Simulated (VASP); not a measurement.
# Re (P6_3/mmc) in VASP: notebook

Aim: see how the results for Re move with the level of theory and the settings. Levels: BLYP, B3LYP. Tasks: single point.

All numbers are computed with VASP 6.6.1; they aren't measurements. Logs are shortened: lines on timing, memory, paths and dates and some standing lists are left out, and cuts for length are marked.

### Step 1. The cell of the first run

It takes space group P6_3/mmc (No. 194, hexagonal). The conventional cell has a = 2.815 Å, b = 2.815 Å, c = 4.526 Å, α = 90.00°, β = 90.00°, γ = 120.00°. Re (site symmetry -6m2) has 12 Re at 2.79 to 2.82 Å within 3.7 Å.

### Step 2. Single point, BLYP

The input, INCAR:

```
PREC     = Accurate       # precision mode
ENCUT    = 520            # plane-wave cutoff, eV
EDIFF    = 1E-6           # SCF threshold, eV
ISMEAR   = -1             # smearing method
SIGMA    = 0.1            # smearing width, eV
LREAL    = F              # projectors in reciprocal space
LASPH    = T              # aspherical terms in the spheres
NELM     = 60             # most SCF steps
ALGO     = Normal         # electronic algorithm
ISIF     = 2              # what is computed and relaxed
LWAVE    = F              # write WAVECAR
LCHARG   = F              # write CHGCAR
GGA      = B5             # functional
ALDAX    = 1.0          
AGGAX    = 1.0          
AGGAC    = 1.0          
ALDAC    = 0.0          
NBANDS   = 14             # bands
```

The input, KPOINTS:

```
Automatic mesh
0
Gamma
  7 7 4
```

The input, POSCAR:

```
Re
1.0
    2.8150812200      0.0000000000      0.0000000000
   -1.4075406100      2.4379318503      0.0000000000
    0.0000000000      0.0000000000      4.5258909781
Re
2
Direct
    0.3333333333      0.6666666667      0.2500000000
    0.6666666667      0.3333333333      0.7500000000
```

Potentials or basis: VASP PAW PBE potentials, release 64 (Re).

Started as:

```bash
cat potpaw_PBE.64/Re/POTCAR > POTCAR
mpirun -np 1 vasp_std > vasp.out
```

OUTCAR:

```text
PREC = Accurate
   ENCUT = 520
   EDIFF = 1E-6
   ISMEAR = -1
   LREAL = F
   LASPH = T
   NELM = 60
   ISIF = 2
   GGA = B5

 ion  position               nearest neighbor table
   1  0.333  0.667  0.250-   2 2.79   2 2.79   2 2.79   2 2.79   2 2.79   2 2.79
   2  0.667  0.333  0.750-   1 2.79   1 2.79   1 2.79   1 2.79   1 2.79   1 2.79

  LATTYP: Found a hexagonal cell.
 ALAT       =     2.8150812200
 C/A-ratio  =     1.6077301592

  Lattice vectors:

 A1 = (   2.8150812200,   0.0000000000,   0.0000000000)
 A2 = (  -1.4075406100,   2.4379318503,   0.0000000000)
 A3 = (   0.0000000000,   0.0000000000,   4.5258909781)

Analysis of symmetry for initial positions (statically):
=====================================================================
 Subroutine PRICEL returns:
 Original cell was already a primitive cell.

 Routine SETGRP: Setting up the symmetry group for a
 hexagonal supercell.

 Subroutine GETGRP returns: Found 24 space group operations
 (whereof 12 operations were pure point group operations)
 out of a pool of 24 trial point group operations.

The static configuration has the point symmetry D_3d.
 The point group associated with its full space group is D_6h.

Analysis of symmetry for dynamics (positions and initial velocities):
=====================================================================
 Subroutine PRICEL returns:
 Original cell was already a primitive cell.

 Routine SETGRP: Setting up the symmetry group for a
 hexagonal supercell.

 Subroutine GETGRP returns: Found 24 space group operations
 (whereof 12 operations were pure point group operations)
 out of a pool of 24 trial point group operations.

The dynamic configuration has the point symmetry D_3d.
 The point group associated with its full space group is D_6h.

 Subroutine INISYM returns: Found 24 space group operations
 (whereof 12 operations are pure point group operations),
 and found     1 'primitive' translations

----------------------------------------------------------------------------------------

                                     Primitive cell

  volume of cell :      31.0611

  direct lattice vectors                    reciprocal lattice vectors
     2.815081220  0.000000000  0.000000000     0.355229538  0.205091869  0.000000000
    -1.407540610  2.437931850  0.000000000     0.000000000  0.410183738  0.000000000
     0.000000000  0.000000000  4.525890978     0.000000000  0.000000000  0.220950970

  length of vectors
     2.815081220  2.815081220  4.525890978     0.410183738  0.410183738  0.220950970

  position of ions in fractional coordinates (direct lattice)
     0.333333333  0.666666667  0.250000000
     0.666666667  0.333333333  0.750000000

  ion indices of the primitive-cell ions
   primitive index   ion index
                 1           1
                 2           2

----------------------------------------------------------------------------------------

 KPOINTS: Automatic mesh

Automatic generation of k-mesh.
 Grid dimensions read from file:
 generate k-points for:    7    7    4

 Generating k-lattice:

  Cartesian coordinates                     Fractional coordinates (reciprocal lattice)
     0.050747077  0.029298838  0.000000000     0.142857143  0.000000000  0.000000000
     0.000000000  0.058597677  0.000000000     0.000000000  0.142857143  0.000000000
     0.000000000  0.000000000  0.055237742     0.000000000  0.000000000  0.250000000

  Length of vectors
     0.058597677  0.058597677  0.055237742

  Shift w.r.t. Gamma in fractional coordinates (k-lattice)
     0.000000000  0.000000000  0.000000000

 Subroutine IBZKPT returns following result:
 ===========================================

 Found     24 irreducible k-points:

 Following reciprocal coordinates:
            Coordinates               Weight
  0.000000  0.000000  0.000000      1.000000
  0.142857  0.000000  0.000000      6.000000
  0.285714  0.000000  0.000000      6.000000
  0.428571  0.000000  0.000000      6.000000
  0.142857  0.142857  0.000000      6.000000
  0.285714  0.142857  0.000000     12.000000
[... 16 lines left out ...]
  0.428571  0.142857  0.500000      6.000000
  0.285714  0.285714  0.500000      6.000000
   k-points           NKPTS =     24   k-points in BZ     NKDIM =     24   number of bands    NBANDS=     14
   number of dos      NEDOS =    301   number of ions     NIONS =      2
   total plane-waves  NPLWV =  20736
   dimension x,y,z NGX =    24 NGY =   24 NGZ =   36
   dimension x,y,z NGXF=    48 NGYF=   48 NGZF=   72
   ions per type =               2
   NGX,Y,Z   is equivalent  to a cutoff of  14.17, 14.17, 13.22 a.u.
   NGXF,Y,Z  is equivalent  to a cutoff of  28.35, 28.35, 26.45 a.u.
 SYSTEM =  unknown system
   PREC   = accura    normal or accurate (medium, high low for compatibility)
   ISTART =      0    job   : 0-new  1-cont  2-samecut
   ICHARG =      2    charge: 1-file 2-atom 10-const
   ISPIN  =      1    spin polarized calculation?
   LNONCOLLINEAR =      F non collinear calculations
   LSORBIT =      F    spin-orbit coupling
   LASPH  =      T    aspherical Exc in radial PAW
   ENCUT  =  520.0 eV  38.22 Ry    6.18 a.u.   5.23  5.23  8.42*2*pi/ulx,y,z
   NELM   =     60;   NELMIN=  2; NELMDL= -5     # of ELM steps
   EDIFF  = 0.1E-05   stopping-criterion for ELM
   LREAL  =      F    real-space projection
   EDIFFG = 0.1E-04   stopping-criterion for IOM
   NSW    =      0    number of steps for IOM
   IBRION =     -1    ionic relax: 0-MD 1-quasi-New 2-CG
   NFREE  =      0    steps in history (QN), initial steepest desc. (CG)
   ISIF   =      2    stress and relaxation
   ISYM   =      2    0-nonsym 1-usesym 2-fastsym
   POTIM  = 0.5000    time-step for ionic-motion
   TEBEG  =    0.0;   TEEND  =   0.0 temperature during run
   PSTRESS=    0.0 pullay stress
   NELECT =      14.0000    total number of electrons
   NUPDOWN=      -1.0000    fix difference up-down
   EMIN   =  10.00;   EMAX   =-10.00  energy-range for DOS
   EFERMI =   0.00;   METHOD = LEGACY
   ISMEAR =    -1;   SIGMA  =   0.10  broadening in eV -4-tet -1-fermi 0-gaus
   EFERMI_NEDOS =   21; number of points for ismear=-14 and -15
   IALGO  =     38    algorithm
   IMIX   =      4    mixing-type and parameters
     AMIX     =   0.40;   BMIX     =  1.00
     AMIX_MAG =   1.60;   BMIX_MAG =  1.00
  volume/ion in A,a.u.               =      15.53       104.81
  Fermi-wavevector in a.u.,A,eV,Ry     =   1.255197  2.371979 21.436253  1.575520
  Thomas-Fermi vector in A             =   2.388966
   LORBIT       =      0    0 simple, 1 ext, 2 COOP (PROOUT), +10 PAW based schemes
   GGA     = B5    functional components
   LHFCALC =     F    Hartree Fock is set to
   AEXX    =    0.0000 exact exchange contribution
   IVDW    =     0    specifies the selected vdW correction
   LEPSILON=     F    determine dielectric tensor
   LRPA    =     F    only Hartree local field effects (RPA)
 non-spin polarized calculation
  energy-cutoff  :      520.00
  volume of cell :       31.06
 maximum number of plane-waves:       844
 NGX is ok and might be reduce to    24

 number of electron      14.0000000 magnetization

 Free energy of the ion-electron system (eV)
  ---------------------------------------------------
  ext. energy  EPLUGINS =         0.00000000
  ---------------------------------------------------
  free energy    TOTEN  =       -21.57431589 eV

  energy without entropy =      -21.49926135  energy(sigma->0) =      -21.53678862

 E-fermi :   7.8290     XC(G=0): -12.7340

 val. band max:        7.8254524051   @ k =   0.2857   0.0000   0.5000
 cond. band min:       7.8553237433   @ k =   0.1429   0.1429   0.0000
 fundamental gap:      0.0298713382
 Fermi energy:         7.8289702019

 k-point     1 :       0.0000    0.0000    0.0000
  band No.  band energies     occupation
      1      -1.4839      2.00000
      2       1.6575      2.00000
      3       6.3507      2.00000
      4       6.3507      2.00000
      5       6.3848      2.00000
      6       7.1162      1.99840
      7       7.1162      1.99840
      8       7.9229      0.56224
      9       7.9229      0.56224
     10       8.7020      0.00032
     11      10.9116      0.00000
     12      10.9116      0.00000
     13      17.2118      0.00000
     14      22.1902      0.00000

 k-point     2 :       0.1429    0.0000    0.0000
  band No.  band energies     occupation
      1      -0.7254      2.00000
      2       2.3287      2.00000
      3       5.4050      2.00000
      4       6.4568      2.00000
      5       6.6131      1.99999
      6       7.0488      1.99918
      7       7.2822      1.99159
      8       7.4252      1.96535
      9       7.7705      1.28428
     10       7.7725      1.27517
     11      11.2238      0.00000
     12      13.4392      0.00000
     13      17.0921      0.00000
     14      23.6270      0.00000

 k-point     3 :       0.2857    0.0000    0.0000
  band No.  band energies     occupation
      1       1.0542      2.00000
      2       2.9664      2.00000
      3       4.3388      2.00000
      4       5.1723      2.00000
      5       6.2408      2.00000
      6       6.5885      1.99999
      7       7.1049      1.99857
      8       8.9231      0.00004
      9       8.9433      0.00003
     10       9.5082      0.00000
     11      11.6289      0.00000
     12      16.6018      0.00000
     13      16.8523      0.00000
     14      21.1263      0.00000
[... 324 lines left out ...]
 k-point    23 :       0.4286    0.1429    0.5000
  band No.  band energies     occupation
      1       2.5114      2.00000
      2       2.5114      2.00000
      3       4.3957      2.00000
      4       4.3957      2.00000
      5       6.7280      1.99997
      6       6.7280      1.99997
      7       8.7315      0.00024
      8       8.7315      0.00024
      9      11.2296      0.00000
     10      11.2296      0.00000
     11      14.0503      0.00000
     12      14.0503      0.00000
     13      17.6328      0.00000
     14      17.6328      0.00000

 k-point    24 :       0.2857    0.2857    0.5000
  band No.  band energies     occupation
      1       3.2862      2.00000
      2       3.2862      2.00000
      3       4.7211      2.00000
      4       4.7211      2.00000
      5       5.8297      2.00000
      6       5.8297      2.00000
      7       7.7985      1.15113
      8       7.7985      1.15113
      9      11.1745      0.00000
     10      11.1745      0.00000
     11      15.4075      0.00000
     12      15.4075      0.00000
     13      18.2915      0.00000
     14      18.2915      0.00000

------------------------ aborting loop because EDIFF is reached ----------------------------------------

  FORCE on cell =-STRESS in cart. coord.  units (eV):
  Direction    XX          YY          ZZ          XY          YZ          ZX
  --------------------------------------------------------------------------------------
  -------------------------------------------------------------------------------------
  Total        0.1555569      0.1555569      0.6946293      0.0000000      0.0000000      0.0000000
  in kB        8.0238574      8.0238574     35.8300247      0.0000000      0.0000000      0.0000000
  external PRESSURE =      17.2925799 kB  Pullay stress =       0.0000000 kB

 VOLUME and BASIS-vectors are now :
 -----------------------------------------------------------------------------
  energy-cutoff  :      520.00
  volume of cell :       31.06
      direct lattice vectors                 reciprocal lattice vectors
     2.815081220  0.000000000  0.000000000     0.355229538  0.205091869  0.000000000
    -1.407540610  2.437931850  0.000000000     0.000000000  0.410183738  0.000000000
     0.000000000  0.000000000  4.525890978     0.000000000  0.000000000  0.220950970

 POSITION                                       TOTAL-FORCE (eV/Angst)
 -----------------------------------------------------------------------------------
     -0.00000      1.62529      1.13147        -0.000000      0.000000      0.000000
      1.40754      0.81264      3.39442         0.000000     -0.000000      0.000000
 -----------------------------------------------------------------------------------
    total drift:                               -0.000000      0.000000     -0.000000

  FREE ENERGIE OF THE ION-ELECTRON SYSTEM (eV)
  ---------------------------------------------------
  free  energy   TOTEN  =       -21.5743158908 eV

  energy  without entropy=      -21.4992613543  energy(sigma->0) =      -21.53678862
```

Run time: 13 s. Hardware: 1 thread of Intel Xeon Platinum 8488C (Sapphire Rapids), shared host; peak memory 0.15 GiB.

Results:

```
Free energy            : -21.5743 eV
Pressure               : 1.7 GPa
Band gap on the k mesh : zero (bands 7 and 8 overlap by 2.52 eV)
```

Caveat: the k points lie up to 0.37 Å⁻¹ apart, too coarse for converged energies and pressures of a metal; the PAW data sets were made with another functional, which shifts forces and pressure a little; spin-orbit coupling is left out, which moves the levels of the heavy elements.

### Step 3. Single point, B3LYP

POSCAR is that of step 2.

The input, INCAR.step1:

```
SYSTEM = Re
ALGO = Normal
EDIFF = 1E-5
ENCUT = 520
GGA = PE
ISIF = 2
ISMEAR = -1
LASPH = .TRUE.
LCHARG = .FALSE.
LREAL = .FALSE.
LWAVE = .TRUE.
NBANDS = 14
NELM = 80
PREC = Accurate
SIGMA = 0.1
```

The input, INCAR.step2:

```
SYSTEM = Re
AEXX = 0.2
AGGAC = 0.81
AGGAX = 0.72
ALDAC = 0.19
ALGO = Normal
EDIFF = 1E-7
ENCUT = 520
GGA = B3
ISIF = 2
ISMEAR = -1
ISTART = 1
LASPH = .TRUE.
LCHARG = .FALSE.
LHFCALC = .TRUE.
LREAL = .FALSE.
LWAVE = .FALSE.
NBANDS = 14
NELM = 80
PREC = Accurate
PRECFOCK = Normal
SIGMA = 0.1
```

The input, KPOINTS:

```
k-points
0
G
  7 7 4
  0 0 0
```

Potentials or basis: VASP PAW PBE potentials, release 64 (Re).

Started as:

```bash
cat potpaw_PBE.64/Re/POTCAR > POTCAR
cp INCAR.step1 INCAR
mpirun -np 1 vasp_std > vasp.out
cp INCAR.step2 INCAR
mpirun -np 1 vasp_std > vasp.out
```

Wall time 45 min (1 thread of Intel Xeon Platinum 8488C (Sapphire Rapids), shared host); peak memory 0.18 GiB.

The run converged. Its results:

```yaml
Free_energy: -26.9493 eV
Pressure: -11.9 GPa
Band_gap_on_the_k_mesh: zero (bands 7 and 8 overlap by 3.44 eV)
```

Stress tensor (GPa, compression positive):
```
-11.35   0.00   0.00
  0.00 -11.35   0.00
  0.00   0.00 -12.96
```

Levels at points of the mesh, in eV from the Fermi level:
```tsv
k point	band 4	band 5	band 6	band 7	band 8	band 9	band 10	band 11
(0.00, 0.00, 0.00)	-2.01	-1.97	-1.22	-1.22	0.22	0.22	0.81	3.75
(0.00, 0.00, 0.50)	-2.82	-2.25	-2.25	-2.25	-2.25	2.94	2.94	2.94
```

Caveat: the k points lie up to 0.37 Å⁻¹ apart, too coarse for converged energies and pressures of a metal; the PAW data sets were made with another functional, which shifts forces and pressure a little; spin-orbit coupling is left out, which moves the levels of the heavy elements.

### Step 4. Single point, BLYP (16.15 Å³/atom)

This run uses another cell than the first one, of 16.15 Å³/atom.

The input, INCAR:

```
AGGAC    = 1.0          
AGGAX    = 1.0          
ALDAC    = 0.0          
ALDAX    = 1.0          
ALGO     = Normal         # electronic algorithm
EDIFF    = 1E-6           # SCF threshold, eV
ENCUT    = 560            # plane-wave cutoff, eV
GGA      = B5             # functional
GGA_COMPAT= False        
ISIF     = 2              # what is computed and relaxed
ISMEAR   = -1             # smearing method
LASPH    = True           # aspherical terms in the spheres
LCHARG   = True           # write CHGCAR
LELF     = True           # ELF
LREAL    = False          # projectors in reciprocal space
LVHAR    = True         
LWAVE    = False          # write WAVECAR
NBANDS   = 22             # bands
NELM     = 120            # most SCF steps
PREC     = Accurate       # precision mode
SIGMA    = 0.1            # smearing width, eV
```

The input, KPOINTS:

```
k-points
0
Gamma
  21 21 12
```

The input, POSCAR:

```
Re
1.0
    2.8521260107      0.0000000000      0.0000000000
   -1.4260630053      2.4700135800      0.0000000000
    0.0000000000      0.0000000000      4.5854490055
Re
2
Direct
    0.3333333333      0.6666666667      0.2500000000
    0.6666666667      0.3333333333      0.7500000000
```

Potentials or basis: VASP PAW PBE potentials, release 64 (Re_sv_GW).

Started as:

```bash
cat potpaw_PBE.64/Re_sv_GW/POTCAR > POTCAR
mpirun -np 1 vasp_std > vasp.out
```

Wall time 3.7 min (1 thread of Intel Xeon Platinum 8259CL at 2.50GHz (Skylake/Cascade Lake), shared host); peak memory 0.34 GiB.

Results (log left out):

| Quantity | Value |
| --- | --- |
| Free energy | -24.8539 eV |
| Pressure | -11.5 GPa |
| Band gap on the k mesh | zero (bands 15 and 16 overlap by 3.08 eV) |

Stress tensor (GPa, compression positive):
```
-11.46   0.00   0.00
  0.00 -11.46   0.00
  0.00   0.00 -11.71
```

Levels at points of the mesh, in eV from the Fermi level:
```
           k point  band 11  band 12  band 13  band 14  band 15  band 16  band 17  band 18  band 19  band 20
(0.00, 0.00, 0.00)    -1.40    -1.40    -1.36    -0.68    -0.68     0.09     0.09     0.82     2.90     2.90
(0.00, 0.00, 0.50)    -2.06    -2.06    -1.53    -1.53    -1.53    -1.53     2.16     2.16     2.16     2.16
```

Caveat: the cell stands under tension; the PAW data sets were made with another functional, which shifts forces and pressure a little; spin-orbit coupling is left out, which moves the levels of the heavy elements.

### Step 5. Summary

```tsv
level	potentials or basis	cell	k mesh	cutoff (eV)	grid for exact exchange (PRECFOCK)	share of exact exchange	gap on the mesh (eV)	pressure (GPa)
BLYP	VASP PAW PBE potentials, release 64 (Re)	a = 2.815, b = 2.815, c = 4.526 Å, angles 90.0, 90.0, 120.0°, 2 atoms	7 × 7 × 4	520	-	-	none	1.7
B3LYP	VASP PAW PBE potentials, release 64 (Re)	a = 2.815, b = 2.815, c = 4.526 Å, angles 90.0, 90.0, 120.0°, 2 atoms	7 × 7 × 4	520	Normal	0.2	none	-11.9
BLYP	VASP PAW PBE potentials, release 64 (Re_sv_GW)	a = 2.852, b = 2.852, c = 4.585 Å, angles 90.0, 90.0, 120.0°, 2 atoms	21 × 21 × 12	560	-	-	none	-11.5
```

Alike in all rows: task single point; no spin polarisation; smearing fermi-dirac 0.1 eV.

Caveats: some runs use coarse meshes; the PAW data sets were made with another functional, which shifts forces and pressure a little; spin-orbit coupling is left out, which moves the levels of the heavy elements; the cell stands under tension (at least some runs).

Total energies depend on the potentials used, so only differences within one code and one set of settings carry meaning.

The gap in the log of VASP goes by the Fermi energy; the results here count the filled bands.